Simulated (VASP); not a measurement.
Wanted: the native input for a VASP 6.6.1 run.

```yaml
Task: single point
Functional: PBE
Potentials_or_basis: VASP PAW PBE potentials, release 64 (Al, C)
Cutoff: 600 eV
k_mesh: 8 × 4 × 4
Occupations: gaussian, width 0.1 eV
Spin: no spin polarisation
Dipole_correction: no
Further_INCAR_settings: ALGO = Normal; EDIFF = 1e-06; NBANDS = 24
```

The structure of AlC lies in POSCAR:

```
AlC
1.0
    3.0078183214      0.0071342631      0.0010663615
   -0.0002771956      5.1627499961     -0.8825269395
   -0.0115743891     -0.8783332064      5.1628108947
Al C
4 4
Direct
    0.7501507793      0.2499866029      0.2499771704
    0.2500844129      0.2499592439      0.7499482511
    0.2499029737      0.7500127960      0.2500190266
    0.7498153257      0.7500686082      0.7500836976
    0.2501831748      0.4999364638      0.4999555046
   -0.2501001980      0.5000241073      1.0000113798
   -0.2499871427      0.0000106898      0.4999945503
    0.2499506742      1.0000014880      0.0000104195
```

The input as run:

INCAR

```
  PREC = Accurate
  ENCUT = 600
  EDIFF = 1E-6
  ISMEAR = 0
  SIGMA = 0.1
  LREAL = F
  LASPH = T
  NELM = 120
  ALGO = Normal
  ISIF = 2
  LWAVE = F
  LCHARG = F
  GGA = PE
  NBANDS = 24
  GGA_COMPAT = F
```

KPOINTS

```
regular mesh
0
Gamma
  8 4 4
```

Potentials or basis: VASP PAW PBE potentials, release 64 (Al, C).

Command:

```console
$ cat potpaw_PBE.64/Al/POTCAR potpaw_PBE.64/C/POTCAR > POTCAR
$ mpirun -np 1 vasp_std > vasp.out
```

It gave:

| Quantity | Value |
| --- | --- |
| Pressure | -0.2 GPa |
| Largest force | 0.008 eV/Å |
| Band gap on the k mesh | zero (bands 14 and 15 overlap by 2.32 eV) |

Run time: 2.2 min on 1 thread of Intel Xeon 8481C, with other jobs on the host, peak memory 0.26 GiB.
